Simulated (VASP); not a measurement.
Runs of VASP 6.6.1 on AlN. The structure is that of space group P6_3mc (No. 186), or close to it. The cells are those of the table. 

```tsv
task	level	cell	k mesh	cutoff (eV)	smearing	grid for exact exchange (PRECFOCK)	share of exact exchange	gap on the mesh (eV)	pressure (GPa)
dielectric tensor	r2SCAN	a = 3.097, b = 3.097, c = 10.034 Å, angles 90.0, 90.0, 120.0°, 8 atoms, atomic positions A	9 × 9 × 2	520	gaussian 0.01 eV	-	-	4.79	-
single point	PBE0	a = 3.097, b = 3.097, c = 10.034 Å, angles 90.0, 90.0, 120.0°, 8 atoms, atomic positions A	6 × 6 × 2	520	gaussian 0.01 eV	Fast	0.25	(b)	-0.8
dielectric tensor	PBE	a = 3.097, b = 3.097, c = 10.034 Å, angles 90.0, 90.0, 120.0°, 8 atoms, atomic positions A	9 × 9 × 2	520	gaussian 0.01 eV	-	-	4.16	-
relaxation of cell and atoms	PBEsol	relaxed from a = 3.121, b = 3.121, c = 10.111 Å, angles 90.0, 90.0, 120.0°, 8 atoms, atomic positions A	12 × 12 × 2	600	fermi-dirac 0.02 eV	-	-	(a)	-0.1
```

Alike in all rows: potentials or basis VASP PAW PBE potentials, release 64 (Al, N); no spin polarisation.

**Question.** Estimate the missing entries.

**Answer.** (a) 3.90; (b) 6.06.

Caveats: the PAW data sets were made with another functional, which shifts forces and pressure a little (at least some runs).

A k mesh can miss the band edges.

Run times: 4 timed runs behind this (inputs of 8 atoms) needed 2.1 to 31 min of wall time each, on one MPI rank of various AMD EPYC and Intel Xeon processors. Among them: PBEsol cell relaxation, 2.1 min; PBE0 single point, 29 min. Launch command: `mpirun -np 1 vasp_std > vasp.out`. This isn't a like-for-like benchmark. The hosts were shared with other jobs, which can slow a run.
